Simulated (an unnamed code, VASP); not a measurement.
## Two plane-wave programs on Ta6F

The input INCAR:

```
SYSTEM = Ta6F
PREC = Accurate
ENCUT = 520
EDIFF = 1E-6
ISMEAR = 0
SIGMA = 0.1
LREAL = .FALSE.
LASPH = .TRUE.
NELM = 150
ALGO = Normal
ISIF = 2
LWAVE = .FALSE.
LCHARG = .TRUE.
ISPIN = 2
MAGMOM = 0 0 0 0 0 0 1
LORBIT = 11
LMAXMIX = 4
LDIPOL = .TRUE.
IDIPOL = 3
DIPOL = 0.5 0.5 0.326
GGA = CA
LELF = .TRUE.
LVHAR = .TRUE.
LVACPOTAV = .TRUE.
NBANDS = 50
```

Contents of KPOINTS:

```
regular mesh
0
G
  6 6 1
  0 0 0
```

File POSCAR:

```
Ta6F
1.0
    4.6002247516      0.0000000000      0.0000000000
   -2.3001123758      3.9839114980      0.0000000000
    0.0000000000      0.0000000000     21.4017722141
Ta F
6 1
Direct
    0.6666666667      0.3333333333      0.1869004099
    0.3333333333      0.6666666667      0.2307760729
    0.0000000000      0.0000000000      0.2746517360
    0.6666666667      0.3333333333      0.3157775353
    0.3333333333      0.6666666667      0.3543568624
    0.0000000000      0.0000000000      0.3925736677
    0.6666666667     -0.6666666667      0.5248057078
```

Input for the unnamed code:

```yaml
crystal:
  lattice:
    - [4.6002247516, 0.0, 0.0]
    - [-2.3001123758, 3.983911498, 0.0]
    - [0.0, 0.0, 21.4017722141]
  atoms:
    - { symbol: Ta, position: [0.6666666667, 0.3333333333, 0.1869004099] }
    - { symbol: Ta, position: [0.3333333333, 0.6666666667, 0.2307760729] }
    - { symbol: Ta, position: [0.0, 0.0, 0.274651736] }
    - { symbol: Ta, position: [0.6666666667, 0.3333333333, 0.3157775353] }
    - { symbol: Ta, position: [0.3333333333, 0.6666666667, 0.3543568624] }
    - { symbol: Ta, position: [0.0, 0.0, 0.3925736677] }
    - { symbol: F, position: [0.6666666667, -0.6666666667, 0.5248057078], spin: 1.0 }
basis:
  ecutwfc: 420
kpoints:
  mp_grid: { grid: [6, 6, 1] }
hamiltonian:
  xc: lda
  pseudopotentials: { kind: paw, paw: { folder: soft_1 } }
scf:
  occupations: { method: gaussian, width: 0.1 }
output:
  forces: true
  eigenvalues: true
  populations: true
  write_density: true
  write_potential: true
  elf: true
  volumetric_format: npy
magnetization:
  spin_polarized: true
efield:
  axis: 3
  dipole_correction: true
  ramp_width: 0.04
```

Alike in both runs: task single point; functional LDA; k mesh 6 × 6 × 1; occupations gaussian, width 0.1 eV; collinear spin.

```csv
,VASP,unnamed code
version,VASP 6.6.1,unnamed code
potentials or method,"VASP PAW LDA potentials, release 64 (Ta_pv, F), cutoff 520 eV","scalar-relativistic, plane waves, PAW"
valence electrons in the cell,73,85
```

```csv
,VASP,unnamed code,unnamed code less VASP
gap on the k mesh at the Fermi level (eV),none,none,-
rms of the force components (eV/Å),0.867,0.834,-0.0333
net moment per atom (μB),0.00,0.07,+0.065
size of the moment on the site where the two differ most (μB),0.00,0.46,+0.459
"work function, face that differs most (eV)",10.13,9.84,-0.288
```

LDA's correlation is that of Perdew and Zunger in VASP and of Perdew and Wang (1992) in the unnamed code. Site moments also hang on the region over which each program counts them. Atom by atom the forces differ by 0.059 eV/Å (rms over components). A gap of «none» marks a metal or a gap that the smearing closes. VASP's potentials hold 73 valence electrons a cell and the unnamed code's 85, so a difference there can come from the potentials and not from the codes. The unnamed code's warnings: xc potential rough in thin density.

Neither program's run includes spin-orbit coupling.

How long it took:

|  | unnamed code | VASP |
| --- | --- | --- |
| wall time | 112 s | not given |
| run on | 2 threads | 1 core |
| processor | Arm Neoverse N1 | AMD EPYC 9R45 (Zen 5) |
| launch command | `dft run input.yaml --threads 2 --pin off --max-ram 6144MiB --backend cpu --events-out ev --progress --plain --runs-dir out` | `mpirun -np 1 vasp_std > vasp.out` |

Each time is that of a single run on a host shared with other jobs, which can slow it. A time includes anything else that the run computed. The unnamed code was a development build. These times show the scale of the cost.
